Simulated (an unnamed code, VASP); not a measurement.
**Two plane-wave programs on Tl5Ir**

```
Tl Ir
1.0
     3.39228    0.00000    0.00000
    -1.69614    2.93780    0.00000
     0.00000    0.00000   16.04799
Tl Ir
5 1
Cartesian
  0.0000 1.9585 2.0974
  1.6961 0.9793 5.0326
  0.0000 1.9585 8.0240
  1.6961 0.9793 11.0154
  0.0000 1.9585 13.9506
  0.0000 0.0000 0.0000
```

Alike in both runs: functional PBE; k mesh 6 × 6 × 1; occupations gaussian, width 0.1 eV; no spin polarisation.

The unnamed code relaxed the structure, and its values are those at the end. VASP's run is a single point on that final structure, the one shown.

|  | VASP | unnamed code |
| --- | --- | --- |
| version | VASP 6.6.1 | unnamed code |
| potentials or method | VASP PAW PBE potentials, release 64 (Tl_d, Ir) | scalar-relativistic, plane waves, PAW |
| plane-wave cutoff (eV) | 520 | 420 |
| valence electrons in the cell | 74 | 82 |

|  | VASP | unnamed code | unnamed code less VASP |
| --- | --- | --- | --- |
| gap on the k mesh at the Fermi level (eV) | none | none | - |
| pressure (GPa) | 0.0 | 0.0 | +0.06 |
| rms of the force components (eV/Å) | 0.003 | 0.004 | +0.0013 |

A gap of «none» marks a metal or a gap that the smearing closes. VASP's potentials hold 74 valence electrons a cell and the unnamed code's 82, so a difference there can come from the potentials and not from the codes.

The k mesh is coarse, so the values compare programs but aren't converged. Neither program's run includes spin-orbit coupling.

Run times:

|  | unnamed code | VASP |
| --- | --- | --- |
| wall time | 53 s | not given |
| run on | 1 thread | 1 core |
| processor | Arm Neoverse N1 | virtual AMD Turin |
| launch command | `dft run input.yaml --threads 1 --pin off --max-ram 2560MiB --backend cpu --events-out ev --progress --plain --runs-dir out` | `mpirun -np 1 vasp_std > vasp.out` |

Each run was timed once on a shared host, so it is rough. The unnamed code's time covers its whole relaxation, of 6 steps. The unnamed code was a development build.
